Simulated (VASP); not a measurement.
# TlBr (CsCl type) (Pm-3m) in VASP: single point with PBE

Aim: the single point of TlBr (CsCl type) with PBE.

Everything below comes from runs of VASP 6.6.1. Logs are shortened: lines on timing, memory, paths and dates and some standing lists are left out, and cuts for length are marked.

### Step 1. The cell of the first run

Symmetry: Pm-3m, No. 221, cubic system. Conventional cell: a = 4.052 Å, b = 4.052 Å, c = 4.052 Å, α = 90.00°, β = 90.00°, γ = 90.00°. Tl (site symmetry m-3m) has 8 Br at 3.51 Å and 6 Tl at 4.05 Å within 4.6 Å. Br (site symmetry m-3m) has 8 Tl at 3.51 Å and 6 Br at 4.05 Å within 4.6 Å.

### Step 2. Single point, PBE (33.26 Å³/atom)

File INCAR:

```
SYSTEM = TlBr
PREC     = Accurate       ! precision mode
ENCUT    = 500            ! plane-wave cutoff, eV
EDIFF    = 1E-6           ! SCF threshold, eV
ISMEAR   = -1             ! smearing method
SIGMA    = 0.08           ! smearing width, eV
LREAL    = .False.        ! projectors in reciprocal space
LASPH    = .True.         ! aspherical terms in the spheres
NELM     = 120            ! most SCF steps
ALGO     = Normal         ! electronic algorithm
ISIF     = 2              ! what is computed and relaxed
LWAVE    = .False.        ! write WAVECAR
LCHARG   = .False.        ! write CHGCAR
GGA      = PE             ! functional
NBANDS   = 17             ! bands
GGA_COMPAT= .False.
```

File KPOINTS:

```
Automatic mesh
0
Gamma
  12 12 12
  0 0 0
```

File POSCAR:

```
TlBr
1.0
    4.0518326371      0.0000000000      0.0000000000
    0.0000000000      4.0518326371      0.0000000000
    0.0000000000      0.0000000000      4.0518326371
Tl Br
1 1
Direct
    0.0000000000      0.0000000000      0.0000000000
    0.5000000000      0.5000000000      0.5000000000
```

Potentials or basis: VASP PAW PBE potentials, release 64 (Tl_d, Br).

Started as:

```
cat potpaw_PBE.64/Tl_d/POTCAR potpaw_PBE.64/Br/POTCAR > POTCAR
mpirun -np 1 vasp_std > vasp.out
```

OUTCAR:

```text
SYSTEM = TlBr
   PREC = Accurate
   ENCUT = 500
   EDIFF = 1E-6
   ISMEAR = -1
   LREAL = .False.
   LASPH = .True.
   NELM = 120
   ISIF = 2
   GGA = PE

 ion  position               nearest neighbor table
   1  0.000  0.000  0.000-
   2  0.500  0.500  0.500-

  LATTYP: Found a simple cubic cell.
 ALAT       =     4.0518326371

  Lattice vectors:

 A1 = (   4.0518326371,   0.0000000000,   0.0000000000)
 A2 = (   0.0000000000,   4.0518326371,   0.0000000000)
 A3 = (   0.0000000000,   0.0000000000,   4.0518326371)

Analysis of symmetry for initial positions (statically):
=====================================================================
 Subroutine PRICEL returns:
 Original cell was already a primitive cell.

 Routine SETGRP: Setting up the symmetry group for a
 simple cubic supercell.

 Subroutine GETGRP returns: Found 48 space group operations
 (whereof 48 operations were pure point group operations)
 out of a pool of 48 trial point group operations.

The static configuration has the point symmetry O_h .

Analysis of symmetry for dynamics (positions and initial velocities):
=====================================================================
 Subroutine PRICEL returns:
 Original cell was already a primitive cell.

 Routine SETGRP: Setting up the symmetry group for a
 simple cubic supercell.

 Subroutine GETGRP returns: Found 48 space group operations
 (whereof 48 operations were pure point group operations)
 out of a pool of 48 trial point group operations.

The dynamic configuration has the point symmetry O_h .

 Subroutine INISYM returns: Found 48 space group operations
 (whereof 48 operations are pure point group operations),
 and found     1 'primitive' translations

----------------------------------------------------------------------------------------

                                     Primitive cell

  volume of cell :      66.5203

  direct lattice vectors                    reciprocal lattice vectors
     4.051832637  0.000000000  0.000000000     0.246801902  0.000000000  0.000000000
     0.000000000  4.051832637  0.000000000     0.000000000  0.246801902  0.000000000
[... 78 lines left out ...]
   ICHARG =      2    charge: 1-file 2-atom 10-const
   ISPIN  =      1    spin polarized calculation?
   LNONCOLLINEAR =      F non collinear calculations
   LSORBIT =      F    spin-orbit coupling
   LASPH  =      T    aspherical Exc in radial PAW
   ENCUT  =  500.0 eV  36.75 Ry    6.06 a.u.   7.39  7.39  7.39*2*pi/ulx,y,z
   NELM   =    120;   NELMIN=  2; NELMDL= -5     # of ELM steps
   EDIFF  = 0.1E-05   stopping-criterion for ELM
   LREAL  =      F    real-space projection
   EDIFFG = 0.1E-04   stopping-criterion for IOM
   NSW    =      0    number of steps for IOM
   IBRION =     -1    ionic relax: 0-MD 1-quasi-New 2-CG
   NFREE  =      0    steps in history (QN), initial steepest desc. (CG)
   ISIF   =      2    stress and relaxation
   ISYM   =      2    0-nonsym 1-usesym 2-fastsym
   POTIM  = 0.5000    time-step for ionic-motion
   TEBEG  =    0.0;   TEEND  =   0.0 temperature during run
   PSTRESS=    0.0 pullay stress
   NELECT =      20.0000    total number of electrons
   NUPDOWN=      -1.0000    fix difference up-down
   EMIN   =  10.00;   EMAX   =-10.00  energy-range for DOS
   EFERMI =   0.00;   METHOD = LEGACY
   ISMEAR =    -1;   SIGMA  =   0.08  broadening in eV -4-tet -1-fermi 0-gaus
   EFERMI_NEDOS =   21; number of points for ismear=-14 and -15
   IALGO  =     38    algorithm
   IMIX   =      4    mixing-type and parameters
     AMIX     =   0.40;   BMIX     =  1.00
     AMIX_MAG =   1.60;   BMIX_MAG =  1.00
  volume/ion in A,a.u.               =      33.26       224.45
  Fermi-wavevector in a.u.,A,eV,Ry     =   1.096731  2.072520 16.365335  1.202818
  Thomas-Fermi vector in A             =   2.233078
   LORBIT       =      0    0 simple, 1 ext, 2 COOP (PROOUT), +10 PAW based schemes
   GGA     = PE    functional components
   LHFCALC =     F    Hartree Fock is set to
   AEXX    =    0.0000 exact exchange contribution
   IVDW    =     0    specifies the selected vdW correction
   LEPSILON=     F    determine dielectric tensor
   LRPA    =     F    only Hartree local field effects (RPA)
 non-spin polarized calculation
  energy-cutoff  :      500.00
  volume of cell :       66.52
 maximum number of plane-waves:      1743
 NGX is ok and might be reduce to    30

 number of electron      19.9999999 magnetization

 Free energy of the ion-electron system (eV)
  ---------------------------------------------------
  ext. energy  EPLUGINS =         0.00000000
  ---------------------------------------------------
  free energy    TOTEN  =        -5.54566103 eV

  energy without entropy =       -5.54566093  energy(sigma->0) =       -5.54566098

 E-fermi :   2.8964     XC(G=0):  -8.7169

 val. band max:        1.8208556188   @ k =   0.5000   0.0000   0.0000
 cond. band min:       3.8187171537   @ k =   0.5000   0.0000   0.0000
 fundamental gap:      1.9978615349
 Fermi energy:         2.8964082047

 k-point     1 :       0.0000    0.0000    0.0000
  band No.  band energies     occupation
      1     -11.6054      2.00000
      2      -8.1842      2.00000
      3      -8.1842      2.00000
      4      -8.0334      2.00000
      5      -8.0334      2.00000
      6      -8.0334      2.00000
[... 457 lines left out ...]
      4      -8.0598      2.00000
      5      -8.0540      2.00000
      6      -8.0247      2.00000
[... 9 lines left out ...]
     16      12.6647      0.00000
     17      13.6195      0.00000

 [... further k-points ...]

------------------------ aborting loop because EDIFF is reached ----------------------------------------

  FORCE on cell =-STRESS in cart. coord.  units (eV):
  Direction    XX          YY          ZZ          XY          YZ          ZX
  --------------------------------------------------------------------------------------
  -------------------------------------------------------------------------------------
  Total       -0.0086478     -0.0086478     -0.0086478     -0.0000000      0.0000000     -0.0000000
  in kB       -0.2082879     -0.2082879     -0.2082879     -0.0000000      0.0000000     -0.0000000
  external PRESSURE =      -0.2082879 kB  Pullay stress =       0.0000000 kB

 VOLUME and BASIS-vectors are now :
 -----------------------------------------------------------------------------
  energy-cutoff  :      500.00
  volume of cell :       66.52
      direct lattice vectors                 reciprocal lattice vectors
     4.051832637  0.000000000  0.000000000     0.246801902  0.000000000  0.000000000
     0.000000000  4.051832637  0.000000000     0.000000000  0.246801902  0.000000000
     0.000000000  0.000000000  4.051832637     0.000000000  0.000000000  0.246801902

 POSITION                                       TOTAL-FORCE (eV/Angst)
 -----------------------------------------------------------------------------------
      0.00000      0.00000      0.00000         0.000000      0.000000      0.000000
      2.02592      2.02592      2.02592         0.000000      0.000000      0.000000
 -----------------------------------------------------------------------------------
    total drift:                               -0.000000     -0.000000     -0.000000

  FREE ENERGIE OF THE ION-ELECTRON SYSTEM (eV)
  ---------------------------------------------------
  free  energy   TOTEN  =        -5.5456610329 eV

  energy  without entropy=       -5.5456609252  energy(sigma->0) =       -5.54566098
```

OSZICAR:

```text
N       E                     dE             d eps       ncg     rms          rms(c)
DAV:   1     0.962099779260E+02    0.96210E+02   -0.94589E+03  2904   0.985E+02
DAV:   2    -0.204534589470E+01   -0.98255E+02   -0.94743E+02  3611   0.217E+02
DAV:   3    -0.582627014972E+01   -0.37809E+01   -0.37705E+01  3242   0.370E+01
DAV:   4    -0.584919193054E+01   -0.22922E-01   -0.22920E-01  3653   0.343E+00
DAV:   5    -0.584941745984E+01   -0.22553E-03   -0.22553E-03  3458   0.330E-01    0.254E+00
DAV:   6    -0.557478005151E+01    0.27464E+00   -0.41901E-01  3005   0.309E+00    0.146E+00
DAV:   7    -0.554516438470E+01    0.29616E-01   -0.13676E-01  3121   0.155E+00    0.823E-01
DAV:   8    -0.554588615014E+01   -0.72177E-03   -0.19615E-02  3213   0.853E-01    0.172E-01
DAV:   9    -0.554550081872E+01    0.38533E-03   -0.17164E-03  3209   0.204E-01    0.846E-02
DAV:  10    -0.554566510163E+01   -0.16428E-03   -0.39515E-04  3079   0.948E-02    0.312E-02
DAV:  11    -0.554566028069E+01    0.48209E-05   -0.35856E-05  3503   0.366E-02    0.630E-03
DAV:  12    -0.554566103286E+01   -0.75217E-06   -0.24540E-06  3101   0.825E-03
   1 F= -.55456610E+01 E0= -.55456610E+01  d E =-.107702E-06
```

stdout:

```text
POSCAR found type information on POSCAR TlBr
 POSCAR found :  2 types and       2 ions
 scaLAPACK will be used
 LDA part: xc-table for (Slater+PW92), standard interpolation
 POSCAR, INCAR and KPOINTS ok, starting setup
 FFT: planning ... GRIDC
 FFT: planning ... GRID_SOFT
 FFT: planning ... GRID
 WAVECAR not read
 entering main loop
```

It took 81 s on 1 thread of Oxide Virtual Turin-like, shared host; peak memory 0.2 GiB.

What came out:

- Free energy: -5.5457 eV
- Pressure: 0.0 GPa
- Band gap on the k mesh: 2.00 eV

Caveat: spin-orbit coupling is left out, which moves the levels of the heavy elements.
